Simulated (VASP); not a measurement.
A run of VASP 6.6.1 is set up as follows.

The input INCAR:

```
ALGO = Normal
DIPOL = 0.5 0.5 0.658
EDIFF = 1E-7
ENCUT = 520
GGA = PE
IDIPOL = 3
ISIF = 2
ISMEAR = 0
IVDW = 12
LASPH = T
LCHARG = F
LDIPOL = T
LREAL = F
LWAVE = F
NBANDS = 11
NELM = 100
PREC = Accurate
SIGMA = 0.05
```

KPOINTS

```
k-points
0
Gamma
  3 3 1
```

File POSCAR:

```
H2O
1.0
    6.5094894533      0.0000000000      0.0000000000
    0.0000000000      5.2564237859      0.0000000000
    0.0000000000      0.0000000000     24.5769471043
O H
1 2
Direct
    0.7429248479     -0.2626418591      0.6574075876
    0.7472238567     -0.0849207526      0.6360464098
    0.8628509187     -0.2660549736      0.6808489580
```

Potentials or basis: VASP PAW PBE potentials, release 64 (O, H).

The run is started by

```console
$ cat potpaw_PBE.64/O/POTCAR potpaw_PBE.64/H/POTCAR > POTCAR
$ mpirun -np 1 vasp_std > vasp.out
```

**Question.** What does it give for the largest force?

**Answer.** 3.562 eV/Å.

**Question.** Predict the gap between the frontier levels.

**Answer.** 5.43 eV, direct.

**Question.** What does it give for the dispersion energy per atom?

**Answer.** -0.004 eV.

Forces in eV/Å, atoms in the order of the input:
```
O   -0.302  2.721 -1.825
H    0.144 -3.019  1.884
H    0.158  0.298 -0.059
```

The PBE+D3(BJ) single point behind this (3 atoms in its input) took 65 s (wall time) on one MPI rank of Intel Xeon 6975P-C (Granite Rapids). The host was shared, so the time is rough.
